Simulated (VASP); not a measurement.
# Ti4Al12H (a cell with a defect) in VASP: further runs, part 2 of 2

VASP 6.6.1. Earlier steps stand in the parts before.

**3. Single point, PBE**

INCAR reads:

```
PREC = Accurate
ENCUT = 520
EDIFF = 1E-7
ISMEAR = 0
SIGMA = 0.1
LREAL = Auto
LASPH = True
NELM = 60
ALGO = Fast
ISIF = 2
LWAVE = False
LCHARG = False
GGA = PE
NBANDS = 56
```

KPOINTS reads:

```
Automatic mesh
0
Gamma
  4 4 4
  0.5 0.5 0.5
```

POSCAR reads:

```
Ti4Al12H
1.0
   -3.9797267063      3.9797267063      3.9797267063
    3.9797267063     -3.9797267063      3.9797267063
    3.9797267063      3.9797267063     -3.9797267063
Ti Al H
4 12 1
Direct
    0.4890554411      0.4900606609     -0.0000043973
    0.0099543267      0.0109597978     -0.0000043973
    0.0000870663      0.4999418671      0.4999982780
    0.5000783086     -0.0000668388      0.4999981523
    0.2499904072      0.2500399081      0.4999870963
    0.7499987362      0.7500482370      0.5000049367
    0.7494706848      0.2504120442     -0.0000017589
    0.2496207839      0.7505811882     -0.0000016333
    0.2507374435      0.5117750917      0.2624797070
    0.7494607595     -0.0037368144      0.2456783021
    0.7493858800      0.5039690280      0.7533082599
    0.2502578879     -0.0093835589      0.7408400671
    0.5094163870      0.2497775786      0.2591596298
   -0.0039262746      0.7506559421      0.2466832706
   -0.0117528171      0.2492968923      0.7375110696
    0.5037820805      0.7505805600      0.7543169975
    0.2400292961      0.2599492569     -0.0000346757
```

Potentials or basis: VASP PAW PBE potentials, release 64 (Ti_sv, Al, H).

The run is started by

```console
> cat potpaw_PBE.64/Ti_sv/POTCAR potpaw_PBE.64/Al/POTCAR potpaw_PBE.64/H/POTCAR > POTCAR
> mpirun -np 1 vasp_std > vasp.out
```

OUTCAR:

```text
PREC = Accurate
   ENCUT = 520
   EDIFF = 1E-7
   ISMEAR = 0
   LREAL = Auto
   LASPH = True
   NELM = 60
   ISIF = 2
   GGA = PE

 ion  position               nearest neighbor table
   1  0.489  0.490  1.000-  12 2.81  13 2.81   8 2.82   5 2.82   6 2.82   7 2.82   9 2.82  15 2.82
                            16 2.85  10 2.85  11 2.85  14 2.85
   2  0.010  0.011  1.000-  12 2.81  13 2.81   7 2.81   6 2.82   5 2.82   8 2.82   9 2.82  15 2.82
                            16 2.85  10 2.85  11 2.85  14 2.85
   3  0.000  0.500  0.500-  15 2.75   9 2.75  13 2.76  12 2.76   5 2.81   7 2.81   8 2.81   6 2.82
                            10 2.83  16 2.83  11 2.84  14 2.84
   4  0.500  1.000  0.500-   9 2.75  15 2.75  12 2.76  13 2.76   6 2.81   8 2.81   7 2.81   5 2.82
                            16 2.83  10 2.84  14 2.84  11 2.84
   5  0.250  0.250  0.500-  14 2.81  11 2.81   9 2.81  15 2.81   3 2.81   4 2.82   2 2.82   1 2.82
                            13 2.82  12 2.82  10 2.82  16 2.82
   6  0.750  0.750  0.500-  11 2.81  14 2.81  15 2.81   9 2.81   4 2.81   3 2.82   2 2.82   1 2.82
                            12 2.82  13 2.82  16 2.82  10 2.82
   7  0.749  0.250  1.000-  12 2.81  13 2.81  10 2.81  16 2.81   3 2.81   4 2.81   2 2.81  14 2.82
                            11 2.82   1 2.82  15 2.82   9 2.82
   8  0.250  0.751  1.000-  12 2.81  13 2.81  10 2.81  16 2.81   4 2.81   3 2.81   1 2.82  14 2.82
                            11 2.82   2 2.82  15 2.82   9 2.82
   9  0.251  0.512  0.262-  17 2.01   4 2.75   3 2.75  16 2.77  14 2.78   5 2.81   6 2.81   1 2.82
                             2 2.82   7 2.82   8 2.82  13 2.93  15 2.95
  10  0.749  0.996  0.246-  16 2.77  15 2.77  14 2.77  13 2.78   7 2.81   8 2.81   5 2.82   6 2.82
                             3 2.83   4 2.84   2 2.85   1 2.85
  11  0.749  0.504  0.753-  16 2.77  14 2.78  15 2.78  13 2.78   6 2.81   5 2.81   8 2.82   7 2.82
                             3 2.84   4 2.84   2 2.85   1 2.85
  12  0.250  0.991  0.741-   4 2.76   3 2.76  16 2.78  14 2.78   8 2.81   7 2.81   1 2.81   2 2.81
                             6 2.82   5 2.82  13 2.92  15 2.93
  13  0.509  0.250  0.259-   3 2.76   4 2.76  10 2.78  11 2.78   8 2.81   7 2.81   1 2.81   2 2.81
                             5 2.82   6 2.82  12 2.92   9 2.93
  14  0.996  0.751  0.247-  10 2.77  11 2.78   9 2.78  12 2.78   5 2.81   6 2.81   8 2.82   7 2.82
                             4 2.84   3 2.84   2 2.85   1 2.85
  15  0.988  0.249  0.738-  17 2.01   3 2.75   4 2.75  10 2.77  11 2.78   6 2.81   5 2.81   1 2.82
                             2 2.82   7 2.82   8 2.82  12 2.93   9 2.95
  16  0.504  0.751  0.754-  10 2.77   9 2.77  11 2.77  12 2.78   7 2.81   8 2.81   6 2.82   5 2.82
[... 210 lines left out ...]
 Free energy of the ion-electron system (eV)
  ---------------------------------------------------
  ext. energy  EPLUGINS =         0.00000000
  ---------------------------------------------------
  free energy    TOTEN  =       -84.55524346 eV

  energy without entropy =      -84.49503039  energy(sigma->0) =      -84.52513692

 E-fermi :   8.9928     XC(G=0): -10.8022

 val. band max:        8.9892275098   @ k =  -0.3750  -0.1250  -0.3750
 cond. band min:       9.0246751172   @ k =   0.1250   0.3750  -0.3750
 fundamental gap:      0.0354476074
 Fermi energy:         8.9927886442

 k-point     1 :       0.1250    0.1250    0.1250
  band No.  band energies     occupation
      1     -47.9960      2.00000
      2     -47.9949      2.00000
      3     -47.9679      2.00000
      4     -47.9673      2.00000
      5     -24.3683      2.00000
      6     -24.3417      2.00000
[... 1357 lines left out ...]
     53      10.9443      0.00000
     54      10.9734      0.00000

 [... further k-points ...]

 [bands above 54 left out]

------------------------ aborting loop because EDIFF is reached ----------------------------------------

  FORCE on cell =-STRESS in cart. coord.  units (eV):
  Direction    XX          YY          ZZ          XY          YZ          ZX
  --------------------------------------------------------------------------------------
  -------------------------------------------------------------------------------------
  Total        2.5077107      2.5072053      1.1235191     -0.0034268     -0.0007888     -0.0004923
  in kB       15.9355949     15.9323832      7.1395573     -0.0217761     -0.0050123     -0.0031283
  external PRESSURE =      13.0025118 kB  Pullay stress =       0.0000000 kB

 VOLUME and BASIS-vectors are now :
 -----------------------------------------------------------------------------
  energy-cutoff  :      520.00
  volume of cell :      252.13
      direct lattice vectors                 reciprocal lattice vectors
    -3.979726706  3.979726706  3.979726706     0.000000000  0.125636768  0.125636768
     3.979726706 -3.979726706  3.979726706     0.125636768  0.000000000  0.125636768
     3.979726706  3.979726706 -3.979726706     0.125636768  0.125636768  0.000000000

 POSITION                                       TOTAL-FORCE (eV/Angst)
 -----------------------------------------------------------------------------------
      3.98371      3.97571     -0.08309        -0.002506      0.002634      0.055830
      3.98371      3.97571     -3.89648        -0.002397      0.002689     -0.055356
      3.97914      0.00057      0.00012         0.003823     -0.003855     -0.000166
      3.97914      0.00057      3.97978         0.003939     -0.003805      0.000528
      1.99001      1.98961      0.00017        -0.001662      0.002469     -0.000237
      1.99008      1.98969      3.97989        -0.002334      0.001589     -0.000207
[... 9 lines left out ...]
      3.98417      2.01979      1.99004         0.002454     -0.007488     -0.000528
      4.05886      3.90031     -1.98981         0.018285     -0.018344      0.000406
 -----------------------------------------------------------------------------------
    total drift:                               -0.001016      0.001450     -0.001524

  FREE ENERGIE OF THE ION-ELECTRON SYSTEM (eV)
  ---------------------------------------------------
  free  energy   TOTEN  =       -84.5552434596 eV

  energy  without entropy=      -84.4950303878  energy(sigma->0) =      -84.52513692
```

OSZICAR:

```text
N       E                     dE             d eps       ncg     rms          rms(c)
DAV:   1     0.782661648007E+03    0.78266E+03   -0.36258E+04  3592   0.147E+03
DAV:   2     0.133879419266E+02   -0.76927E+03   -0.74706E+03  3584   0.432E+02
DAV:   3    -0.815076675590E+02   -0.94896E+02   -0.92351E+02  5360   0.133E+02
[... 51 lines left out ...]
RMM:  55    -0.845552430310E+02   -0.13030E-06   -0.17638E-06  3577   0.313E-03    0.794E-03
RMM:  56    -0.845552431836E+02   -0.15260E-06   -0.15702E-06  3445   0.300E-03    0.809E-03
RMM:  57    -0.845552432720E+02   -0.88357E-07   -0.13082E-06  3851   0.299E-03    0.792E-03
RMM:  58    -0.845552433686E+02   -0.96647E-07   -0.11985E-06  3603   0.291E-03    0.782E-03
RMM:  59    -0.845552434596E+02   -0.90973E-07   -0.98243E-07  3401   0.284E-03
   1 F= -.84555243E+02 E0= -.84525137E+02  d E =-.602131E-01
```

stdout:

```text
POSCAR found type information on POSCAR TiAlH
 POSCAR found :  3 types and      17 ions
[... 38 lines left out ...]
 num prob  num prob  num prob  num prob  num prob  num prob  num prob  num prob  num prob  num prob  num prob  num prob  num prob  num prob  num prob  num prob  num prob  num prob  num prob  num prob  num prob WARNING in EDDRMM: call to ZHEGV failed, returncode =   8  4     39
 num prob  num prob  num prob  num prob  num prob  num prob  num prob  num prob  num prob  num prob  num prob  num prob  num prob  num prob  num prob  num prob  num prob  num prob  num prob  num prob  num prob  num prob  num prob  num prob  num prob  num prob  num prob  num prob  num prob  num prob  num prob  num prob  num prob  num prob  num prob  num prob  num prob  num prob  num prob  num prob
```

It took 66 min on 1 thread of Oxide Virtual Turin-like, shared host; peak memory 0.53 GiB.

Results:

```
Free energy            : -84.5552 eV
Pressure               : 1.3 GPa
Largest force          : 0.056 eV/Å
Band gap on the k mesh : zero (an odd number of electrons rules out a gap without spin polarisation)
```

Forces on the atoms (eV/Å):
```
Ti  -0.003  0.003  0.056
Ti  -0.002  0.003 -0.055
Ti   0.004 -0.004  0.000
Ti   0.004 -0.004  0.001
Al  -0.002  0.002  0.000
Al  -0.002  0.002  0.000
Al   0.001 -0.001  0.000
Al   0.000  0.000 -0.001
Al   0.012 -0.004  0.000
Al   0.007 -0.002 -0.001
Al  -0.009  0.007  0.000
Al  -0.020  0.008  0.000
Al  -0.008  0.020  0.000
Al  -0.007  0.009  0.000
Al   0.003 -0.012  0.000
Al   0.002 -0.007 -0.001
H    0.018 -0.018  0.000
```

Stress tensor (GPa, compression positive):
```
1.59 0.00 0.00
0.00 1.59 0.00
0.00 0.00 0.71
```

**4. Single point, PBE**

Changes to INCAR since step 3:

```diff
@@ -7,3 +7,3 @@
 LASPH = True
-NELM = 60
+NELM = 80
 ALGO = Fast
```

KPOINTS is that of step 3.

POSCAR reads:

```
Ti4Al12H
1.0
   -3.9797267063      3.9797267063      3.9797267063
    3.9797267063     -3.9797267063      3.9797267063
    3.9797267063      3.9797267063     -3.9797267063
Ti Al H
4 12 1
Direct
    0.4900650582      0.4890598384      0.0000043973
    0.0109643207      0.0099587240      0.0000045229
   -0.0000564109      0.5000887365      0.5000016702
    0.4999349571      0.0000801563      0.5000017958
    0.2500431747      0.2499937994      0.4999950114
    0.7500528856      0.7500033847      0.5000129775
    0.7505828215      0.2496224171      0.0000016333
    0.2504138031      0.7494724437      0.0000017589
    0.2497763222      0.5094177690      0.2591600067
    0.7506607163     -0.0039223799      0.2466916883
    0.7505848317      0.5037824574      0.7543216461
    0.2492955103     -0.0117422636      0.7375202411
    0.5117858964      0.2507360615      0.2624888785
   -0.0037364375      0.7494650312      0.2456829507
   -0.0093820513      0.2502567572      0.7408404440
    0.5039727971      0.7493905286      0.7533166776
    0.2599839327      0.2400639719      0.0000346757
```

The run is started by

```console
> cat potpaw_PBE.64/Ti_sv/POTCAR potpaw_PBE.64/Al/POTCAR potpaw_PBE.64/H/POTCAR > POTCAR
> mpirun -np 1 vasp_std > vasp.out
```

It took 64 min on 1 thread of Oxide Virtual Turin-like, shared host; peak memory 0.54 GiB.

The run converged. Its results:

```
Free energy            : -84.5552 eV
Pressure               : 1.3 GPa
Largest force          : 0.056 eV/Å
Band gap on the k mesh : zero (an odd number of electrons rules out a gap without spin polarisation)
```

Forces on the atoms (eV/Å):
```
Ti   0.002 -0.003  0.056
Ti   0.003 -0.003 -0.055
Ti  -0.004  0.004  0.000
Ti  -0.004  0.004  0.001
Al   0.002 -0.002  0.000
Al   0.002 -0.002  0.000
Al   0.000  0.000 -0.001
Al  -0.001  0.001  0.001
Al   0.020 -0.008  0.000
Al   0.009 -0.007  0.000
Al  -0.007  0.002 -0.001
Al  -0.012  0.004  0.000
Al  -0.004  0.012  0.000
Al  -0.002  0.007 -0.001
Al   0.008 -0.019  0.000
Al   0.007 -0.009  0.000
H   -0.018  0.018  0.000
```

Stress tensor (GPa, compression positive):
```
1.59 0.00 0.00
0.00 1.59 0.00
0.00 0.00 0.71
```

Levels at points of the mesh, in eV from the Fermi level:
```
           k point  band 39  band 40  band 41  band 42  band 43  band 44  band 45  band 46  band 47  band 48
(0.12, 0.12, 0.12)    -1.31    -1.20    -0.09    -0.09    -0.01     0.06     0.06     0.40     0.48     0.65
```

The gap in the log of VASP goes by the Fermi energy; the results here count the filled bands.